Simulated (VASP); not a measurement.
# SnSe (Pnma) in VASP: further runs, part 2 of 2

VASP 6.6.1. Earlier steps stand in the parts before.

## 5. Single point, revPBE+D4

This run uses another cell than the first one, of 27.94 Å³/atom.

INCAR

```
SYSTEM = SnSe
PREC = Accurate
ENCUT = 520
EDIFF = 1E-6
ISMEAR = -1
SIGMA = 0.05
LREAL = .FALSE.
LASPH = .TRUE.
NELM = 60
ALGO = Normal
ISIF = 2
LWAVE = .FALSE.
LCHARG = .FALSE.
GGA = RE
IVDW = 13
NBANDS = 50
```

KPOINTS

```
regular mesh
0
G
  3 6 6
  0 0 0
```

POSCAR

```
SnSe
1.0
   11.7557195156      0.0000000000      0.0000000000
    0.0000000000      4.1947103478      0.0000000000
    0.0000000000      0.0000000000      4.5332683134
Sn Se
4 4
Direct
    0.8757776297      0.7500000000      0.8840119754
    0.6242223703      0.2500000000      0.3840119754
    0.3757776297      0.7500000000      0.6159880246
    0.1242223703      0.2500000000      0.1159880246
    0.6433071581      0.7500000000      0.9751598014
    0.8566928419      0.2500000000      0.4751598014
    0.1433071581      0.7500000000      0.5248401986
    0.3566928419      0.2500000000      0.0248401986
```

Potentials or basis: VASP PAW PBE potentials, release 64 (Sn_d, Se).

Launch:

```bash
$ cat potpaw_PBE.64/Sn_d/POTCAR potpaw_PBE.64/Se/POTCAR > POTCAR
$ mpirun -np 1 vasp_std > vasp.out
```

OUTCAR:

```text
SYSTEM = SnSe
   PREC = Accurate
   ENCUT = 520
   EDIFF = 1E-6
   ISMEAR = -1
   LREAL = .FALSE.
   LASPH = .TRUE.
   NELM = 60
   ISIF = 2
   GGA = RE
   IVDW = 13

 ion  position               nearest neighbor table
   1  0.876  0.750  0.884-   5 2.76   6 2.81   6 2.81   4 3.75   4 3.75
   2  0.624  0.250  0.384-   6 2.76   5 2.81   5 2.81   3 3.75   3 3.75
   3  0.376  0.750  0.616-   7 2.76   8 2.81   8 2.81   2 3.75   2 3.75
   4  0.124  0.250  0.116-   8 2.76   7 2.81   7 2.81   1 3.75   1 3.75
   5  0.643  0.750  0.975-   1 2.76   2 2.81   2 2.81
   6  0.857  0.250  0.475-   2 2.76   1 2.81   1 2.81
   7  0.143  0.750  0.525-   3 2.76   4 2.81   4 2.81
   8  0.357  0.250  0.025-   4 2.76   3 2.81   3 2.81

  LATTYP: Found a simple orthorhombic cell.
 ALAT       =     4.1947103478
 B/A-ratio  =     1.0807106898
 C/A-ratio  =     2.8025104336

  Lattice vectors:

 A1 = (   0.0000000000,   4.1947103478,   0.0000000000)
 A2 = (   0.0000000000,   0.0000000000,   4.5332683134)
 A3 = (  11.7557195156,   0.0000000000,   0.0000000000)

Analysis of symmetry for initial positions (statically):
[... 197 lines left out ...]
      2     -16.2974      2.00000
      3     -16.2921      2.00000
      4     -16.2908      2.00000
      5     -16.2896      2.00000
      6     -16.2879      2.00000
[... 1261 lines left out ...]
     49      10.3469      0.00000
     50      10.4052      0.00000

 [... further k-points ...]

------------------------ aborting loop because EDIFF is reached ----------------------------------------

  DFT-D4 for vdW energy calculation

  Edisp (eV):   -5.42422

  FORCE on cell =-STRESS in cart. coord.  units (eV):
  Direction    XX          YY          ZZ          XY          YZ          ZX
  --------------------------------------------------------------------------------------
  -------------------------------------------------------------------------------------
  Total       0.05115     0.03092     0.03059     0.00000     0.00000     0.00000
  in kB       0.36661     0.22157     0.21925     0.00000     0.00000     0.00000
  external pressure =        0.27 kB  Pullay stress =        0.00 kB

 VOLUME and BASIS-vectors are now :
 -----------------------------------------------------------------------------
  energy-cutoff  :      520.00
  volume of cell :      223.54
      direct lattice vectors                 reciprocal lattice vectors
    11.755719516  0.000000000  0.000000000     0.085064976  0.000000000  0.000000000
     0.000000000  4.194710348  0.000000000     0.000000000  0.238395483  0.000000000
     0.000000000  0.000000000  4.533268313     0.000000000  0.000000000  0.220591399

 POSITION                                       TOTAL-FORCE (eV/Angst)
 -----------------------------------------------------------------------------------
     10.29540      3.14603      4.00746         0.012663      0.000000      0.011443
      7.33818      1.04868      1.74083        -0.012663      0.000000      0.011443
      4.41754      3.14603      2.79244         0.012663     -0.000000     -0.011443
      1.46032      1.04868      0.52580        -0.012663     -0.000000     -0.011443
      7.56254      3.14603      4.42066        -0.006964     -0.000000     -0.010619
     10.07104      1.04868      2.15403         0.006964      0.000000     -0.010619
      1.68468      3.14603      2.37924        -0.006964      0.000000      0.010619
      4.19318      1.04868      0.11261         0.006964      0.000000      0.010619
 -----------------------------------------------------------------------------------
    total drift:                               -0.000000      0.000000      0.000000

  FREE ENERGIE OF THE ION-ELECTRON SYSTEM (eV)
  ---------------------------------------------------
  free  energy   TOTEN  =       -35.8834848046 eV

  energy  without entropy=      -35.8834438895  energy(sigma->0) =      -35.88346435
```

Wall time 2.3 min (1 thread of Intel Xeon 6975P-C (Granite Rapids), shared host); peak memory 0.46 GiB.

What came out:

```yaml
Free_energy: -35.8835 eV
Pressure: 0.0 GPa
Largest_force: 0.017 eV/Å
Band_gap_on_the_k_mesh: 0.66 eV (least direct gap 0.87 eV)
Dispersion_energy_per_atom: -0.678 eV
```

Forces in eV/Å, atoms in the order of the input:
```
Sn   0.013  0.000  0.011
Sn  -0.013  0.000  0.011
Sn   0.013  0.000 -0.011
Sn  -0.013  0.000 -0.011
Se  -0.007  0.000 -0.011
Se   0.007  0.000 -0.011
Se  -0.007  0.000  0.011
Se   0.007  0.000  0.011
```

Caveat: semilocal functionals underestimate gaps, and a narrow one can read as zero; the PAW data sets were made with another functional, which shifts forces and pressure a little; spin-orbit coupling is left out, which moves the levels of the heavy elements.

## 6. Single point, PBE exchange alone

This run uses another cell than the first one, of 27.21 Å³/atom.

INCAR

```
SYSTEM = SnSe
PREC = Accurate ; ENCUT = 520
EDIFF = 1E-6 ; ISMEAR = -1
SIGMA = 0.05 ; LREAL = .FALSE.
LASPH = .TRUE. ; NELM = 80
ALGO = Normal ; ISIF = 2
LWAVE = .FALSE. ; LCHARG = .FALSE.
GGA = PE ; ALDAC = 0.0
AGGAC = 0.0 ; NBANDS = 50
```

KPOINTS

```
Automatic mesh
0
G
  3 6 6
  0 0 0
```

POSCAR

```
SnSe
1.0
   11.4956313432      0.0000000000      0.0000000000
    0.0000000000      4.2177491531      0.0000000000
    0.0000000000      0.0000000000      4.4895372846
Sn Se
4 4
Direct
    0.8770000000      0.7500000000      0.9090000000
    0.6230000000      0.2500000000      0.4090000000
    0.3770000000      0.7500000000      0.5910000000
    0.1230000000      0.2500000000      0.0910000000
    0.6430000000      0.7500000000      0.9840000000
    0.8570000000      0.2500000000      0.4840000000
    0.1430000000      0.7500000000      0.5160000000
    0.3570000000      0.2500000000      0.0160000000
```

Potentials or basis: VASP PAW PBE potentials, release 64 (Sn_d, Se).

Launch:

```bash
$ cat potpaw_PBE.64/Sn_d/POTCAR potpaw_PBE.64/Se/POTCAR > POTCAR
$ mpirun -np 1 vasp_std > vasp.out
```

OUTCAR:

```text
SYSTEM = SnSe
   PREC = Accurate
   ENCUT = 520
   EDIFF = 1E-6
   ISMEAR = -1
   LREAL = .FALSE.
   LASPH = .TRUE.
   NELM = 80
   ISIF = 2
   GGA = PE

 ion  position               nearest neighbor table
   1  0.877  0.750  0.909-   5 2.71   6 2.85   6 2.85   4 3.62   4 3.62
   2  0.623  0.250  0.409-   6 2.71   5 2.85   5 2.85   3 3.62   3 3.62
   3  0.377  0.750  0.591-   7 2.71   8 2.85   8 2.85   2 3.62   2 3.62
   4  0.123  0.250  0.091-   8 2.71   7 2.85   7 2.85   1 3.62   1 3.62
   5  0.643  0.750  0.984-   1 2.71   2 2.85   2 2.85
   6  0.857  0.250  0.484-   2 2.71   1 2.85   1 2.85
   7  0.143  0.750  0.516-   3 2.71   4 2.85   4 2.85
   8  0.357  0.250  0.016-   4 2.71   3 2.85   3 2.85

  LATTYP: Found a simple orthorhombic cell.
 ALAT       =     4.2177491531
 B/A-ratio  =     1.0644391408
 C/A-ratio  =     2.7255369928

  Lattice vectors:

 A1 = (   0.0000000000,   4.2177491531,   0.0000000000)
 A2 = (   0.0000000000,   0.0000000000,   4.4895372846)
 A3 = (  11.4956313432,   0.0000000000,   0.0000000000)

Analysis of symmetry for initial positions (statically):
=====================================================================
 Subroutine PRICEL returns:
 Original cell was already a primitive cell.

 Routine SETGRP: Setting up the symmetry group for a
 simple orthorhombic supercell.

 Subroutine GETGRP returns: Found  8 space group operations
 (whereof  2 operations were pure point group operations)
 out of a pool of  8 trial point group operations.

The static configuration has the point symmetry S_2 .
 The point group associated with its full space group is D_2h.

Analysis of symmetry for dynamics (positions and initial velocities):
=====================================================================
 Subroutine PRICEL returns:
 Original cell was already a primitive cell.

 Routine SETGRP: Setting up the symmetry group for a
 simple orthorhombic supercell.

 Subroutine GETGRP returns: Found  8 space group operations
 (whereof  2 operations were pure point group operations)
 out of a pool of  8 trial point group operations.

The dynamic configuration has the point symmetry S_2 .
 The point group associated with its full space group is D_2h.

 Subroutine INISYM returns: Found  8 space group operations
 (whereof  2 operations are pure point group operations),
 and found     1 'primitive' translations

----------------------------------------------------------------------------------------

                                     Primitive cell

  volume of cell :     217.6783

  direct lattice vectors                    reciprocal lattice vectors
    11.495631343  0.000000000  0.000000000     0.086989568  0.000000000  0.000000000
     0.000000000  4.217749153  0.000000000     0.000000000  0.237093285  0.000000000
     0.000000000  0.000000000  4.489537285     0.000000000  0.000000000  0.222740104

  length of vectors
    11.495631343  4.217749153  4.489537285     0.086989568  0.237093285  0.222740104

  position of ions in fractional coordinates (direct lattice)
     0.877000000  0.750000000  0.909000000
     0.623000000  0.250000000  0.409000000
     0.377000000  0.750000000  0.591000000
     0.123000000  0.250000000  0.091000000
[... 46 lines left out ...]
  0.000000  0.166667  0.000000      2.000000
  0.333333  0.166667  0.000000      4.000000
  0.000000  0.333333  0.000000      2.000000
  0.333333  0.333333  0.000000      4.000000
[... 16 lines left out ...]
  0.000000  0.500000  0.333333      2.000000
  0.333333  0.500000  0.333333      4.000000
 [... further k-points ...]
   k-points           NKPTS =     32   k-points in BZ     NKDIM =     32   number of bands    NBANDS=     50
   number of dos      NEDOS =    301   number of ions     NIONS =      8
   total plane-waves  NPLWV = 103680
   dimension x,y,z NGX =    90 NGY =   32 NGZ =   36
   dimension x,y,z NGXF=   180 NGYF=   64 NGZF=   72
   ions per type =               4   4
   NGX,Y,Z   is equivalent  to a cutoff of  13.02, 12.61, 13.33 a.u.
   NGXF,Y,Z  is equivalent  to a cutoff of  26.03, 25.23, 26.66 a.u.
 SYSTEM =  SnSe
   PREC   = accura    normal or accurate (medium, high low for compatibility)
   ISTART =      0    job   : 0-new  1-cont  2-samecut
   ICHARG =      2    charge: 1-file 2-atom 10-const
   ISPIN  =      1    spin polarized calculation?
   LNONCOLLINEAR =      F non collinear calculations
   LSORBIT =      F    spin-orbit coupling
   LASPH  =      T    aspherical Exc in radial PAW
   ENCUT  =  520.0 eV  38.22 Ry    6.18 a.u.  21.37  7.84  8.35*2*pi/ulx,y,z
   NELM   =     80;   NELMIN=  2; NELMDL= -5     # of ELM steps
   EDIFF  = 0.1E-05   stopping-criterion for ELM
   LREAL  =      F    real-space projection
   EDIFFG = 0.1E-04   stopping-criterion for IOM
   NSW    =      0    number of steps for IOM
   IBRION =     -1    ionic relax: 0-MD 1-quasi-New 2-CG
   NFREE  =      0    steps in history (QN), initial steepest desc. (CG)
   ISIF   =      2    stress and relaxation
   ISYM   =      2    0-nonsym 1-usesym 2-fastsym
   POTIM  = 0.5000    time-step for ionic-motion
   TEBEG  =    0.0;   TEEND  =   0.0 temperature during run
   PSTRESS=    0.0 pullay stress
   NELECT =      80.0000    total number of electrons
   NUPDOWN=      -1.0000    fix difference up-down
   EMIN   =  10.00;   EMAX   =-10.00  energy-range for DOS
   EFERMI =   0.00;   METHOD = LEGACY
   ISMEAR =    -1;   SIGMA  =   0.05  broadening in eV -4-tet -1-fermi 0-gaus
   EFERMI_NEDOS =   21; number of points for ismear=-14 and -15
   IALGO  =     38    algorithm
   IMIX   =      4    mixing-type and parameters
     AMIX     =   0.40;   BMIX     =  1.00
     AMIX_MAG =   1.60;   BMIX_MAG =  1.00
  volume/ion in A,a.u.               =      27.21       183.62
  Fermi-wavevector in a.u.,A,eV,Ry     =   1.172645  2.215977 18.709311  1.375096
  Thomas-Fermi vector in A             =   2.309070
   LORBIT       =      0    0 simple, 1 ext, 2 COOP (PROOUT), +10 PAW based schemes
   GGA     = PE    functional components
   LHFCALC =     F    Hartree Fock is set to
   AEXX    =    0.0000 exact exchange contribution
   IVDW    =     0    specifies the selected vdW correction
   LEPSILON=     F    determine dielectric tensor
   LRPA    =     F    only Hartree local field effects (RPA)
 non-spin polarized calculation
  energy-cutoff  :      520.00
  volume of cell :      217.68
 maximum number of plane-waves:      5897
 NGX is ok and might be reduce to    90

 number of electron      79.9999989 magnetization

 Free energy of the ion-electron system (eV)
  ---------------------------------------------------
  ext. energy  EPLUGINS =         0.00000000
  ---------------------------------------------------
  free energy    TOTEN  =       -22.57621337 eV

  energy without entropy =      -22.57617958  energy(sigma->0) =      -22.57619647

 E-fermi :   7.0214     XC(G=0):  -7.9677

 val. band max:        6.6783943624   @ k =   0.0000   0.0000   0.3333
 cond. band min:       7.3612212200   @ k =   0.0000   0.3333   0.0000
 fundamental gap:      0.6828268576
 Fermi energy:         7.0213953143

 k-point     1 :       0.0000    0.0000    0.0000
  band No.  band energies     occupation
      1     -14.4286      2.00000
      2     -14.4206      2.00000
      3     -14.4177      2.00000
      4     -14.4173      2.00000
      5     -14.4151      2.00000
      6     -14.4127      2.00000
[... 1261 lines left out ...]
     49      12.0057      0.00000
     50      12.1943      0.00000

 [... further k-points ...]

------------------------ aborting loop because EDIFF is reached ----------------------------------------

  FORCE on cell =-STRESS in cart. coord.  units (eV):
  Direction    XX          YY          ZZ          XY          YZ          ZX
  --------------------------------------------------------------------------------------
  -------------------------------------------------------------------------------------
  Total       17.5165910     13.6485849     13.2110977      0.0000000     -0.0000000      0.0000000
  in kB      128.9273374    100.4576584     97.2376219      0.0000000     -0.0000000      0.0000000
  external PRESSURE =     108.8742059 kB  Pullay stress =       0.0000000 kB

 VOLUME and BASIS-vectors are now :
 -----------------------------------------------------------------------------
  energy-cutoff  :      520.00
  volume of cell :      217.68
      direct lattice vectors                 reciprocal lattice vectors
    11.495631343  0.000000000  0.000000000     0.086989568  0.000000000  0.000000000
     0.000000000  4.217749153  0.000000000     0.000000000  0.237093285  0.000000000
     0.000000000  0.000000000  4.489537285     0.000000000  0.000000000  0.222740104

 POSITION                                       TOTAL-FORCE (eV/Angst)
 -----------------------------------------------------------------------------------
     10.08167      3.16331      4.08099         0.475266     -0.000000      0.058083
      7.16178      1.05444      1.83622        -0.475266      0.000000      0.058083
      4.33385      3.16331      2.65332         0.475266      0.000000     -0.058083
      1.41396      1.05444      0.40855        -0.475266      0.000000     -0.058083
      7.39169      3.16331      4.41770        -0.395747      0.000000     -0.051793
      9.85176      1.05444      2.17294         0.395747      0.000000     -0.051793
      1.64388      3.16331      2.31660        -0.395747      0.000000      0.051793
      4.10394      1.05444      0.07183         0.395747     -0.000000      0.051793
 -----------------------------------------------------------------------------------
    total drift:                                0.000000     -0.000000      0.000000

  FREE ENERGIE OF THE ION-ELECTRON SYSTEM (eV)
  ---------------------------------------------------
  free  energy   TOTEN  =       -22.5762133716 eV

  energy  without entropy=      -22.5761795778  energy(sigma->0) =      -22.57619647
```

Wall time 9.4 min (1 thread of AMD EPYC 7R13, shared host); peak memory 0.48 GiB.

What came out:

```yaml
Free_energy: -22.5762 eV
Pressure: 10.9 GPa
Largest_force: 0.479 eV/Å
Band_gap_on_the_k_mesh: 0.68 eV (least direct gap 0.86 eV)
```

Forces on the atoms (eV/Å):
```
Sn   0.475  0.000  0.058
Sn  -0.475  0.000  0.058
Sn   0.475  0.000 -0.058
Sn  -0.475  0.000 -0.058
Se  -0.396  0.000 -0.052
Se   0.396  0.000 -0.052
Se  -0.396  0.000  0.052
Se   0.396  0.000  0.052
```

Stress tensor (GPa, compression positive):
```
12.89  0.00  0.00
 0.00 10.05  0.00
 0.00  0.00  9.72
```

Caveat: the cell stands under pressure; semilocal functionals underestimate gaps, and a narrow one can read as zero; spin-orbit coupling is left out, which moves the levels of the heavy elements.

## 7. Overview

| level | cell | gap on the mesh (eV) | pressure (GPa) | largest force (eV/Å) |
| --- | --- | --- | --- | --- |
| PBE | a = 11.644, b = 4.272, c = 4.547 Å, 8 atoms, atomic positions A | 0.58 | -0.6 | 0.16 |
| revPBE | a = 12.109, b = 4.224, c = 4.706 Å, 8 atoms, atomic positions B | 0.88 | 0.0 | 0.01 |
| PBE+D4 | a = 11.755, b = 4.195, c = 4.524 Å, 8 atoms, atomic positions C | 0.62 | 0.0 | 0.02 |
| revPBE+D4 | a = 11.756, b = 4.195, c = 4.533 Å, 8 atoms, atomic positions D | 0.66 | 0.0 | 0.02 |
| PBE exchange alone | a = 11.496, b = 4.218, c = 4.490 Å, 8 atoms, atomic positions A | 0.68 | 10.9 | 0.48 |

Alike in all rows: task single point; potentials or basis VASP PAW PBE potentials, release 64 (Sn_d, Se); no spin polarisation; k mesh 3 × 6 × 6; cutoff (eV) 520; smearing fermi-dirac 0.05 eV.

Caveats: spin-orbit coupling is left out, which moves the levels of the heavy elements; semilocal functionals underestimate gaps, and a narrow one can read as zero (at least some runs); the PAW data sets were made with another functional, which shifts forces and pressure a little (at least some runs); the cell stands under pressure (at least some runs).

Total energies depend on the potentials used, so only differences within one code and one set of settings carry meaning.

## 8. Comparison with measurements

Step 2. A measured gap of SnSe is 0.99 eV (indirect; 20 K; “Linear dichroism of the optical properties of SnS and SnSe van der Waals crystals”, 2024, arxiv:2409.17412); the calculated 0.58 eV misses it by -0.41 eV. 2 values of this kind are on record (0.89 to 0.99 eV); this one was drawn at random. Spin-orbit coupling on Se, Sn is left out. The value is that of PBE on a finite k mesh, which can miss the band edges, without temperature or zero-point motion. Semilocal functionals fall short of measured gaps as a rule.

Step 3. Measured gap of SnSe: 0.89 eV (indirect; 300 K; “Linear dichroism of the optical properties of SnS and SnSe van der Waals crystals”, 2024, arxiv:2409.17412). This calculation gives 0.88 eV (-0.01 eV). 2 values of this kind are on record (0.89 to 0.99 eV); this one was drawn at random. Spin-orbit coupling on Se, Sn is left out. The value is that of revPBE on a finite k mesh, which can miss the band edges, without temperature or zero-point motion. Semilocal functionals fall short of measured gaps as a rule.

Step 4. A measured gap of SnSe is 0.89 eV (indirect; 300 K; “Linear dichroism of the optical properties of SnS and SnSe van der Waals crystals”, 2024, arxiv:2409.17412); the calculated 0.62 eV misses it by -0.27 eV. 2 values of this kind are on record (0.89 to 0.99 eV); this one was drawn at random. Spin-orbit coupling on Se, Sn is left out. The value is that of PBE+D4 on a finite k mesh, which can miss the band edges, without temperature or zero-point motion. Semilocal functionals fall short of measured gaps as a rule.

Step 5. A measured gap of SnSe is 0.99 eV (indirect; 20 K; “Linear dichroism of the optical properties of SnS and SnSe van der Waals crystals”, 2024, arxiv:2409.17412); the calculated 0.66 eV misses it by -0.33 eV. 2 values of this kind are on record (0.89 to 0.99 eV); this one was drawn at random. Spin-orbit coupling on Se, Sn is left out. The value is that of revPBE+D4 on a finite k mesh, which can miss the band edges, without temperature or zero-point motion. Semilocal functionals fall short of measured gaps as a rule.
